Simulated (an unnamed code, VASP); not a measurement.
SiGe2 in VASP and in the unnamed code

```
Si Ge
1.0
     3.95384    0.00000    0.00000
    -1.97692    3.42413    0.00000
     0.00000    0.00000    9.65835
Si Ge
2 4
Cartesian
  0.0000 0.0000 -0.0165
  1.9769 1.1414 6.4529
  0.0000 2.2828 3.2184
  1.9769 1.1414 8.8556
  0.0000 2.2828 5.6720
  0.0000 0.0000 2.3781
```

Alike in both runs: task single point; functional r2SCAN; k mesh 12 × 12 × 4; no spin polarisation.

|  | VASP | unnamed code |
| --- | --- | --- |
| version | VASP 6.6.1 | unnamed code |
| potentials or method | VASP PAW PBE potentials, release 64 (Si, Ge_d) | plane waves, PAW |
| plane-wave cutoff (eV) | 520 | 500 |
| occupations | gaussian, width 0.01 eV | fixed |
| valence electrons in the cell | 64 | 64 |

The unnamed code gave:

| Item | Value |
| --- | --- |
| gap on the k mesh at the Fermi level (eV) | 0.77 |
| pressure (GPa) | 0.0 |
| traceless stress, the component that is largest in VASP (GPa) | 0.26 |
| rms of the force components (eV/Å) | 0.002 |

Problem. What did VASP give for the same quantities?

Solution. gap on the k mesh at the Fermi level (eV): 0.77; pressure (GPa): 0.0; traceless stress, the component that is largest in VASP (GPa): 0.26; rms of the force components (eV/Å): 0.005.

VASP's potentials were made for PBE, not for r2SCAN. Atom by atom the forces differ by 0.004 eV/Å (rms over components).

How long it took:

- unnamed code: 21 s of wall time on 4 threads of an Arm Neoverse V2, started by `dft run input.yaml --threads 4 --pin off --max-ram 6451MiB --backend cpu --events-out ev --progress --plain --runs-dir out`.

Each run was timed once on a host shared with other jobs, which can slow it. A run may also have computed things that aren't shown. The unnamed code was a development build.
